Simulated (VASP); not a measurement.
# Ag (I4/mmm) in VASP: notebook, part 2 of 2

VASP 6.6.1.

**5. Single point, PBE (strain -0.030 along x and y, +0.030 along z)**

INCAR

```
ALGO     = Normal         # electronic algorithm
EDIFF    = 1E-7           # SCF threshold, eV
ENCUT    = 520            # plane-wave cutoff, eV
GGA      = PE             # functional
ISIF     = 2              # what is computed and relaxed
ISMEAR   = 0              # smearing method
LASPH    = T              # aspherical terms in the spheres
LCHARG   = T              # write CHGCAR
LELF     = T              # ELF
LREAL    = F              # projectors in reciprocal space
LVHAR    = T            
LWAVE    = F              # write WAVECAR
NBANDS   = 12             # bands
NELM     = 80             # most SCF steps
PREC     = Accurate       # precision mode
SIGMA    = 0.15           # smearing width, eV
```

KPOINTS

```
k-points
0
Gamma
  20 20 20
```

POSCAR

```
Ag
1.0
    0.0000000000      1.9818070000      2.1043930000
    1.9818070000      0.0000000000      2.1043930000
    1.9818070000      1.9818070000      0.0000000000
Ag
1
Direct
    0.0000000000      0.0000000000      0.0000000000
```

The run is started by

```
$ cat potpaw_PBE.64/Ag/POTCAR > POTCAR
$ mpirun -np 1 vasp_std > vasp.out
```

Wall time 68 s (1 thread of Intel Xeon Platinum 8488C (Sapphire Rapids), shared host); peak memory 0.24 GiB.

Results (log left out):

```
Free energy            : -2.6830 eV
Pressure               : 8.6 GPa
Band gap on the k mesh : zero (an odd number of electrons rules out a gap without spin polarisation)
```

Stress tensor (GPa, compression positive):
```
9.73 0.00 0.00
0.00 9.73 0.00
0.00 0.00 6.44
```

Levels at points of the mesh, in eV from the Fermi level:
```tsv
k point	band 3	band 4	band 5	band 6	band 7	band 8	band 9	band 10
(0.00, 0.00, 0.00)	-4.81	-4.81	-4.09	-3.66	16.11	19.24	20.11	20.11
(0.50, 0.00, 0.00)	-4.79	-3.11	-2.95	-0.51	3.77	15.03	17.77	18.89
(0.50, 0.50, 0.00)	-3.04	-2.83	-2.83	0.87	5.97	11.53	11.53	18.22
(0.50, 0.00, 0.50)	-3.08	-2.96	-2.64	1.91	7.47	10.41	10.51	17.20
```

Caveat: the cell differs from its parent crystal (strain -0.030 along x and y, +0.030 along z); the cell stands under pressure.

**6. Single point, PBE (strain +0.000 along x and y, -0.030 along z)**

INCAR

```
PREC     = Accurate       # precision mode
ENCUT    = 520            # plane-wave cutoff, eV
EDIFF    = 1E-6           # SCF threshold, eV
ISMEAR   = 0              # smearing method
SIGMA    = 0.15           # smearing width, eV
LREAL    = F              # projectors in reciprocal space
LASPH    = T              # aspherical terms in the spheres
NELM     = 100            # most SCF steps
ALGO     = Normal         # electronic algorithm
ISIF     = 2              # what is computed and relaxed
LWAVE    = F              # write WAVECAR
LCHARG   = T              # write CHGCAR
GGA      = PE             # functional
LELF     = T              # ELF
LVHAR    = T            
NBANDS   = 12             # bands
```

KPOINTS

```
Automatic mesh
0
Gamma
  20 20 20
```

POSCAR

```
Ag
1.0
    0.0000000000      2.0431000000      1.9818070000
    2.0431000000      0.0000000000      1.9818070000
    2.0431000000      2.0431000000      0.0000000000
Ag
1
Direct
    0.0000000000      0.0000000000      0.0000000000
```

Potentials or basis: VASP PAW PBE potentials, release 64 (Ag).

The run is started by

```
$ cat potpaw_PBE.64/Ag/POTCAR > POTCAR
$ mpirun -np 1 vasp_std > vasp.out
```

OUTCAR:

```text
PREC = Accurate
   ENCUT = 520
   EDIFF = 1E-6
   ISMEAR = 0
   LREAL = F
   LASPH = T
   NELM = 100
   ISIF = 2
   GGA = PE

 ion  position               nearest neighbor table
   1  0.000  0.000  0.000-

  LATTYP: Found a body centered tetragonal cell.
 ALAT       =     2.8893797293
 C/A-ratio  =     1.3717871555

  Lattice vectors:

 A1 = (   0.0000000000,  -2.0431000000,  -1.9818070000)
 A2 = (   0.0000000000,   2.0431000000,  -1.9818070000)
 A3 = (   2.0431000000,   0.0000000000,   1.9818070000)

[... 538 lines left out ...]
     12      32.2529      0.00000

 [... further k-points ...]

------------------------ aborting loop because EDIFF is reached ----------------------------------------

  FORCE on cell =-STRESS in cart. coord.  units (eV):
  Direction    XX          YY          ZZ          XY          YZ          ZX
  --------------------------------------------------------------------------------------
  -------------------------------------------------------------------------------------
  Total        0.8251720      0.8251720      0.9502112      0.0000000      0.0000000      0.0000000
  in kB       79.9069372     79.9069372     92.0153196      0.0000000      0.0000000      0.0000000
  external PRESSURE =      83.9430647 kB  Pullay stress =       0.0000000 kB

 VOLUME and BASIS-vectors are now :
 -----------------------------------------------------------------------------
  energy-cutoff  :      520.00
  volume of cell :       16.55
      direct lattice vectors                 reciprocal lattice vectors
     0.000000000  2.043100000  1.981807000    -0.244726151  0.244726151  0.252295001
     2.043100000  0.000000000  1.981807000     0.244726151 -0.244726151  0.252295001
     2.043100000  2.043100000  0.000000000     0.244726151  0.244726151 -0.252295001

 POSITION                                       TOTAL-FORCE (eV/Angst)
 -----------------------------------------------------------------------------------
      0.00000      0.00000      0.00000        -0.000000      0.000000      0.000000
 -----------------------------------------------------------------------------------
    total drift:                               -0.000000     -0.000000     -0.000000

  FREE ENERGIE OF THE ION-ELECTRON SYSTEM (eV)
  ---------------------------------------------------
  free  energy   TOTEN  =        -2.6888773894 eV

  energy  without entropy=       -2.6866313057  energy(sigma->0) =       -2.68775435
```

Run time: 62 s. Hardware: 1 thread of Intel Xeon Platinum 8488C (Sapphire Rapids), shared host; peak memory 0.24 GiB.

What came out:

| Property | Result |
| --- | --- |
| Free energy | -2.6889 eV |
| Pressure | 8.4 GPa |
| Band gap on the k mesh | zero (an odd number of electrons rules out a gap without spin polarisation) |

Caveat: the cell differs from its parent crystal (strain +0.000 along x and y, -0.030 along z); the cell stands under pressure.

**7. Summary**

```csv
cell,gap on the mesh (eV),pressure (GPa)
"a = 2.846, b = 2.846, c = 2.803 Å, angles 60.5, 60.5, 59.0°, 1 atom",none,12.9
"a = 2.824, b = 2.824, c = 2.846 Å, angles 59.7, 59.7, 60.5°, 1 atom",none,12.9
"a = 2.868, b = 2.868, c = 2.803 Å, angles 60.8, 60.8, 58.5°, 1 atom",none,10.7
"a = 2.891, b = 2.891, c = 2.803 Å, angles 61.0, 61.0, 58.0°, 1 atom",none,8.6
"a = 2.846, b = 2.846, c = 2.889 Å, angles 59.5, 59.5, 61.0°, 1 atom",none,8.4
```

Alike in all rows: task single point; level PBE; potentials or basis VASP PAW PBE potentials, release 64 (Ag); no spin polarisation; k mesh 20 × 20 × 20; cutoff (eV) 520; smearing gaussian 0.15 eV.

Caveats: the cell stands under pressure.

Absolute energies hang on the potentials; compare differences alone.
